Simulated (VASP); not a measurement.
# Mg (P6_3/mmc) in VASP: a series of runs

Mg is run at these levels: PBEsol; tasks: single point, relaxation of the atoms.

All numbers are computed with VASP 6.6.1; they aren't measurements. Logs are shortened: lines on timing, memory, paths and dates and some standing lists are left out, and cuts for length are marked.

### 1 The cell of the first run

The structure is hexagonal, space group P6_3/mmc (No. 194). Conventional cell: a = 3.209 Å, b = 3.209 Å, c = 5.210 Å, α = 90.00°, β = 90.00°, γ = 120.00°. Mg (site symmetry -6m2) has 12 Mg at 3.20 to 3.21 Å within 4.2 Å.

### 2 Single point, PBEsol

INCAR

```
SYSTEM = Mg
ALGO = Normal ; EDIFF = 1E-6
ENCUT = 600 ; GGA = PS
GGA_COMPAT = .FALSE. ; ISIF = 2
ISMEAR = -1 ; LASPH = .TRUE.
LCHARG = .TRUE. ; LELF = .TRUE.
LREAL = .FALSE. ; LVHAR = .TRUE.
LWAVE = .FALSE. ; NBANDS = 9
NELM = 120 ; PREC = Accurate
SIGMA = 0.05
```

KPOINTS

```
k-points
0
G
  12 12 7
  0 0 0
```

POSCAR

```
Mg
1.0
    3.2093000000      0.0000000000      0.0000000000
   -1.6046500000      2.7793353284      0.0000000000
    0.0000000000      0.0000000000      5.2103000000
Mg
2
Direct
    0.3333333333      0.6666666667      0.2500000000
    0.6666666667      0.3333333333      0.7500000000
```

Potentials or basis: VASP PAW PBE potentials, release 64 (Mg).

On the command line:

```bash
$ cat potpaw_PBE.64/Mg/POTCAR > POTCAR
$ mpirun -np 1 vasp_std > vasp.out
```

OUTCAR:

```text
SYSTEM = Mg
   EDIFF = 1E-6
   ENCUT = 600
   GGA = PS
   ISIF = 2
   ISMEAR = -1
   LASPH = .TRUE.
   LREAL = .FALSE.
   NELM = 120
   PREC = Accurate

 ion  position               nearest neighbor table
   1  0.333  0.667  0.250-   2 3.20   2 3.20   2 3.20   2 3.20   2 3.20   2 3.20
   2  0.667  0.333  0.750-   1 3.20   1 3.20   1 3.20   1 3.20   1 3.20   1 3.20

  LATTYP: Found a hexagonal cell.
 ALAT       =     3.2093000000
 C/A-ratio  =     1.6235004518

  Lattice vectors:

 A1 = (   3.2093000000,   0.0000000000,   0.0000000000)
 A2 = (  -1.6046500000,   2.7793353284,   0.0000000000)
 A3 = (   0.0000000000,   0.0000000000,   5.2103000000)

Analysis of symmetry for initial positions (statically):
=====================================================================
 Subroutine PRICEL returns:
 Original cell was already a primitive cell.

 Routine SETGRP: Setting up the symmetry group for a
 hexagonal supercell.

 Subroutine GETGRP returns: Found 24 space group operations
 (whereof 12 operations were pure point group operations)
 out of a pool of 24 trial point group operations.

The static configuration has the point symmetry D_3d.
 The point group associated with its full space group is D_6h.

Analysis of symmetry for dynamics (positions and initial velocities):
=====================================================================
 Subroutine PRICEL returns:
 Original cell was already a primitive cell.

 Routine SETGRP: Setting up the symmetry group for a
 hexagonal supercell.

 Subroutine GETGRP returns: Found 24 space group operations
 (whereof 12 operations were pure point group operations)
 out of a pool of 24 trial point group operations.

The dynamic configuration has the point symmetry D_3d.
 The point group associated with its full space group is D_6h.

 Subroutine INISYM returns: Found 24 space group operations
 (whereof 12 operations are pure point group operations),
 and found     1 'primitive' translations

----------------------------------------------------------------------------------------

                                     Primitive cell

  volume of cell :      46.4744

  direct lattice vectors                    reciprocal lattice vectors
     3.209300000  0.000000000  0.000000000     0.311594429  0.179899127  0.000000000
    -1.604650000  2.779335328  0.000000000     0.000000000  0.359798255  0.000000000
     0.000000000  0.000000000  5.210300000     0.000000000  0.000000000  0.191927528

  length of vectors
     3.209300000  3.209300000  5.210300000     0.359798255  0.359798255  0.191927528

  position of ions in fractional coordinates (direct lattice)
     0.333333333  0.666666667  0.250000000
     0.666666667  0.333333333  0.750000000

  ion indices of the primitive-cell ions
   primitive index   ion index
                 1           1
                 2           2

----------------------------------------------------------------------------------------

 KPOINTS: k-points

Automatic generation of k-mesh.
 Grid dimensions read from file:
 generate k-points for:   12   12    7

 Generating k-lattice:

  Cartesian coordinates                     Fractional coordinates (reciprocal lattice)
     0.025966202  0.014991594  0.000000000     0.083333333 -0.000000000  0.000000000
     0.000000000  0.029983188  0.000000000     0.000000000  0.083333333  0.000000000
     0.000000000  0.000000000  0.027418218     0.000000000  0.000000000  0.142857143

  Length of vectors
     0.029983188  0.029983188  0.027418218

  Shift w.r.t. Gamma in fractional coordinates (k-lattice)
     0.000000000  0.000000000  0.000000000

 Subroutine IBZKPT returns following result:
 ===========================================

 Found     76 irreducible k-points:

 Following reciprocal coordinates:
            Coordinates               Weight
  0.000000  0.000000  0.000000      1.000000
  0.083333  0.000000  0.000000      6.000000
  0.166667  0.000000  0.000000      6.000000
  0.250000  0.000000  0.000000      6.000000
  0.333333  0.000000  0.000000      6.000000
  0.416667  0.000000  0.000000      6.000000
[... 16 lines left out ...]
  0.250000  0.000000  0.142857     12.000000
  0.333333  0.000000  0.142857     12.000000
 [... further k-points ...]
   k-points           NKPTS =     76   k-points in BZ     NKDIM =     76   number of bands    NBANDS=      9
   number of dos      NEDOS =    301   number of ions     NIONS =      2
   total plane-waves  NPLWV =  32928
   dimension x,y,z NGX =    28 NGY =   28 NGZ =   42
   dimension x,y,z NGXF=    56 NGYF=   56 NGZF=   84
   ions per type =               2
   NGX,Y,Z   is equivalent  to a cutoff of  14.50, 14.50, 13.40 a.u.
   NGXF,Y,Z  is equivalent  to a cutoff of  29.01, 29.01, 26.80 a.u.
 SYSTEM =  Mg
   PREC   = accura    normal or accurate (medium, high low for compatibility)
   ISTART =      0    job   : 0-new  1-cont  2-samecut
   ICHARG =      2    charge: 1-file 2-atom 10-const
   ISPIN  =      1    spin polarized calculation?
   LNONCOLLINEAR =      F non collinear calculations
   LSORBIT =      F    spin-orbit coupling
   LASPH  =      T    aspherical Exc in radial PAW
   ENCUT  =  600.0 eV  44.10 Ry    6.64 a.u.   6.41  6.41 10.41*2*pi/ulx,y,z
   NELM   =    120;   NELMIN=  2; NELMDL= -5     # of ELM steps
   EDIFF  = 0.1E-05   stopping-criterion for ELM
   LREAL  =      F    real-space projection
   EDIFFG = 0.1E-04   stopping-criterion for IOM
   NSW    =      0    number of steps for IOM
   IBRION =     -1    ionic relax: 0-MD 1-quasi-New 2-CG
   NFREE  =      0    steps in history (QN), initial steepest desc. (CG)
   ISIF   =      2    stress and relaxation
   ISYM   =      2    0-nonsym 1-usesym 2-fastsym
   POTIM  = 0.5000    time-step for ionic-motion
   TEBEG  =    0.0;   TEEND  =   0.0 temperature during run
   PSTRESS=    0.0 pullay stress
   NELECT =       4.0000    total number of electrons
   NUPDOWN=      -1.0000    fix difference up-down
   EMIN   =  10.00;   EMAX   =-10.00  energy-range for DOS
   EFERMI =   0.00;   METHOD = LEGACY
   ISMEAR =    -1;   SIGMA  =   0.05  broadening in eV -4-tet -1-fermi 0-gaus
   EFERMI_NEDOS =   21; number of points for ismear=-14 and -15
   IALGO  =     38    algorithm
   IMIX   =      4    mixing-type and parameters
     AMIX     =   0.40;   BMIX     =  1.00
     AMIX_MAG =   1.60;   BMIX_MAG =  1.00
  volume/ion in A,a.u.               =      23.24       156.81
  Fermi-wavevector in a.u.,A,eV,Ry     =   0.722809  1.365911  7.108401  0.522453
  Thomas-Fermi vector in A             =   1.812866
   LORBIT       =      0    0 simple, 1 ext, 2 COOP (PROOUT), +10 PAW based schemes
   GGA     = PS    functional components
   LHFCALC =     F    Hartree Fock is set to
   AEXX    =    0.0000 exact exchange contribution
   IVDW    =     0    specifies the selected vdW correction
   LEPSILON=     F    determine dielectric tensor
   LRPA    =     F    only Hartree local field effects (RPA)
 non-spin polarized calculation
  energy-cutoff  :      600.00
  volume of cell :       46.47
 maximum number of plane-waves:      1578
 NGX is ok and might be reduce to    28

 number of electron       4.0000000 magnetization

 Free energy of the ion-electron system (eV)
  ---------------------------------------------------
  ext. energy  EPLUGINS =         0.00000000
  ---------------------------------------------------
  free energy    TOTEN  =        -3.44531541 eV

  energy without entropy =       -3.43781876  energy(sigma->0) =       -3.44156709

 E-fermi :   2.4751     XC(G=0):  -8.4957

 val. band max:        2.4413864131   @ k =   0.3333   0.1667   0.1429
 cond. band min:       2.4776965850   @ k =   0.2500   0.0833   0.0000
 fundamental gap:      0.0363101719
 Fermi energy:         2.4751009023

 k-point     1 :       0.0000    0.0000    0.0000
  band No.  band energies     occupation
      1      -4.3474      2.00000
      2       0.8636      2.00000
      3       1.2914      2.00000
      4      13.3847      0.00000
      5      13.3847      0.00000
      6      13.4778      0.00000
      7      13.4778      0.00000
      8      14.2777      0.00000
      9      15.8544      0.00000

 k-point     2 :       0.0833    0.0000    0.0000
  band No.  band energies     occupation
      1      -4.2118      2.00000
      2       0.9876      2.00000
      3       1.4233      2.00000
      4      11.1210      0.00000
      5      12.1798      0.00000
      6      12.9947      0.00000
      7      14.8700      0.00000
      8      15.1395      0.00000
      9      15.7724      0.00000

 k-point     3 :       0.1667    0.0000    0.0000
  band No.  band energies     occupation
      1      -3.8063      2.00000
      2       1.3597      2.00000
      3       1.8140      2.00000
      4       8.6165      0.00000
      5      11.1543      0.00000
      6      11.7931      0.00000
      7      13.3147      0.00000
      8      14.1769      0.00000
      9      15.7824      0.00000

 k-point     4 :       0.2500    0.0000    0.0000
  band No.  band energies     occupation
      1      -3.1342      2.00000
      2       1.9806      1.99990
      3       2.4409      1.32901
      4       6.2997      0.00000
      5      10.3579      0.00000
      6      10.4960      0.00000
      7      10.9800      0.00000
      8      12.6069      0.00000
      9      14.8368      0.00000
[... 205 lines left out ...]
 k-point    22 :       0.1667    0.0000    0.1429
  band No.  band energies     occupation
      1      -3.6935      2.00000
      2       0.1667      2.00000
      3       3.1998      0.00000
      4       8.7146      0.00000
      5      11.2491      0.00000
      6      11.6214      0.00000
      7      12.6165      0.00000
      8      14.2123      0.00000
      9      14.5667      0.00000

 k-point    23 :       0.2500    0.0000    0.1429
  band No.  band energies     occupation
      1      -3.0222      2.00000
      2       0.8069      2.00000
      3       3.7917      0.00000
      4       6.4159      0.00000
      5       9.7222      0.00000
      6      10.4530      0.00000
      7      11.3198      0.00000
      8      13.1942      0.00000
      9      13.7989      0.00000

 k-point    24 :       0.3333    0.0000    0.1429
  band No.  band energies     occupation
      1      -2.0903      2.00000
      2       1.6820      2.00000
      3       3.9644      0.00000
      4       4.9981      0.00000
      5       7.7455      0.00000
      6       9.8853      0.00000
      7      10.0850      0.00000
      8      11.8177      0.00000
      9      13.2228      0.00000

 [... further k-points ...]

------------------------ aborting loop because EDIFF is reached ----------------------------------------

  FORCE on cell =-STRESS in cart. coord.  units (eV):
  Direction    XX          YY          ZZ          XY          YZ          ZX
  --------------------------------------------------------------------------------------
  -------------------------------------------------------------------------------------
  Total       -0.2657795     -0.2657795     -0.5142712      0.0000000      0.0000000      0.0000000
  in kB       -9.1625857     -9.1625857    -17.7291868      0.0000000      0.0000000      0.0000000
  external PRESSURE =     -12.0181194 kB  Pullay stress =       0.0000000 kB

 VOLUME and BASIS-vectors are now :
 -----------------------------------------------------------------------------
  energy-cutoff  :      600.00
  volume of cell :       46.47
      direct lattice vectors                 reciprocal lattice vectors
     3.209300000  0.000000000  0.000000000     0.311594429  0.179899127  0.000000000
    -1.604650000  2.779335328  0.000000000     0.000000000  0.359798255  0.000000000
     0.000000000  0.000000000  5.210300000     0.000000000  0.000000000  0.191927528

 POSITION                                       TOTAL-FORCE (eV/Angst)
 -----------------------------------------------------------------------------------
     -0.00000      1.85289      1.30258         0.000000     -0.000000      0.000000
      1.60465      0.92645      3.90773        -0.000000      0.000000      0.000000
 -----------------------------------------------------------------------------------
    total drift:                                0.000000     -0.000000      0.000000

  FREE ENERGIE OF THE ION-ELECTRON SYSTEM (eV)
  ---------------------------------------------------
  free  energy   TOTEN  =        -3.4453154118 eV

  energy  without entropy=       -3.4378187614  energy(sigma->0) =       -3.44156709
```

Wall time 36 s (1 thread of Intel Xeon 8481C, shared host); peak memory 0.19 GiB.

Results:

```
Free energy            : -3.4453 eV
Pressure               : -1.2 GPa
Band gap on the k mesh : zero (bands 2 and 3 overlap by 2.24 eV)
```

Stress tensor (GPa, compression positive):
```
-0.92  0.00  0.00
 0.00 -0.92  0.00
 0.00  0.00 -1.77
```

Levels at points of the mesh, in eV from the Fermi level:
```tsv
k point	band 1	band 2	band 3	band 4	band 5	band 6	band 7
(0.00, 0.00, 0.00)	-6.82	-1.61	-1.18	10.91	10.91	11.00	11.00
(0.50, 0.00, 0.00)	-2.07	-2.06	2.69	3.06	3.30	3.72	6.86
```

Caveat: the PAW data sets were made with another functional, which shifts forces and pressure a little.

### 3 Relaxation of the atoms, PBEsol

INCAR

```
PREC = Accurate
ENCUT = 520
EDIFF = 1E-7
ISMEAR = -1
SIGMA = 0.05
LREAL = False
LASPH = True
NELM = 120
ALGO = Normal
ISIF = 2
LWAVE = False
LCHARG = False
GGA = PS
IBRION = 2
NSW = 80
EDIFFG = -0.01
GGA_COMPAT = False
NELMIN = 4
```

KPOINTS

```
Automatic mesh
0
Gamma
  12 12 7
```

POSCAR is that of step 2.

Potentials or basis: VASP PAW PBE potentials, release 64 (Mg).

On the command line:

```bash
$ cat potpaw_PBE.64/Mg/POTCAR > POTCAR
$ mpirun -np 1 vasp_std > vasp.out
```

It took 16 s on 1 thread of AMD EPYC (Zen 3), shared host; peak memory 0.14 GiB.

It converged, with:

| Quantity | Value |
| --- | --- |
| Free energy | -3.4452 eV |
| Pressure after relaxing | -1.2 GPa |
| Band gap on the k mesh | zero (bands 2 and 3 overlap by 2.24 eV) |

Stress tensor (GPa, compression positive):
```
-0.92  0.00  0.00
 0.00 -0.92  0.00
 0.00  0.00 -1.77
```

Final structure:
```
Mg
1.0
     3.20930    0.00000    0.00000
    -1.60465    2.77934    0.00000
     0.00000    0.00000    5.21030
Mg
2
Direct
  0.33333 0.66667 0.25000
  0.66667 0.33333 0.75000
```

Levels at points of the mesh, in eV from the Fermi level:
```
           k point  band 1  band 2  band 3  band 4  band 5  band 6
(0.00, 0.00, 0.00)   -6.82   -1.61   -1.18   10.91   10.92   11.00
(0.50, 0.00, 0.00)   -2.07   -2.06    2.69    3.06    3.30    3.72
```

Caveat: the PAW data sets were made with another functional, which shifts forces and pressure a little.

The gap in the log of VASP goes by the Fermi energy; the results here count the filled bands.